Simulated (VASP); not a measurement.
Wanted: the native input for a VASP 6.6.1 run.

```
Task                   : relaxation of cell and atoms
Functional             : LDA
Potentials or basis    : VASP PAW LDA potentials, release 64 (Y_sv, Sb)
Cutoff                 : 500 eV
k mesh                 : 12 × 12 × 12
Occupations            : gaussian, width 0.1 eV
Spin                   : no spin polarisation
Dipole correction      : no
Further INCAR settings : ALGO = Normal; EDIFF = 1e-07; IBRION = 2; EDIFFG = -0.005; NSW = 70; ISIF = 3
```

The structure of YSb lies in POSCAR:

```
YSb
1.0
    0.0000000000      3.1021527122      3.1021527122
    3.1021527122      0.0000000000      3.1021527122
    3.1021527122      3.1021527122      0.0000000000
Y Sb
1 1
Direct
    0.5000000000      0.5000000000      0.5000000000
    0.0000000000      0.0000000000      0.0000000000
```

One way to write it, as run:

INCAR

```
SYSTEM = YSb
  PREC = Accurate
  ENCUT = 500
  EDIFF = 1E-7
  ISMEAR = 0
  SIGMA = 0.1
  LREAL = .False.
  LASPH = .True.
  NELM = 120
  ALGO = Normal
  ISIF = 3
  LWAVE = .False.
  LCHARG = .False.
  IBRION = 2
  NSW = 70
  EDIFFG = -0.005
  GGA_COMPAT = .False.
  NELMIN = 4
```

KPOINTS

```
regular mesh
0
Gamma
  12 12 12
  0 0 0
```

Potentials or basis: VASP PAW LDA potentials, release 64 (Y_sv, Sb).

Run with:

```sh
$ cat potpaw_LDA.64/Y_sv/POTCAR potpaw_LDA.64/Sb/POTCAR > POTCAR
$ mpirun -np 1 vasp_std > vasp.out
```

It gave:

```yaml
Relaxed_volume: 27.89 Å³/atom
Relaxed_cell: a = 4.289 Å, b = 4.289 Å, c = 4.289 Å, α = 60.00°, β = 60.00°, γ = 60.00°
Space_group_after_relaxing_to_0.1_Å: Fm-3m (No. 225)
Energy_gained_by_relaxing: 26.9 meV/atom
Ionic_steps: 3
Pressure_after_relaxing: 0.0 GPa
Band_gap_on_the_k_mesh: zero (bands 8 and 9 overlap by 1.45 eV)
```

Caveat: spin-orbit coupling is left out, which moves the levels of the heavy elements.

Run time: 64 s on 1 thread of Intel Xeon 8481C, with other jobs on the host, peak memory 0.22 GiB.
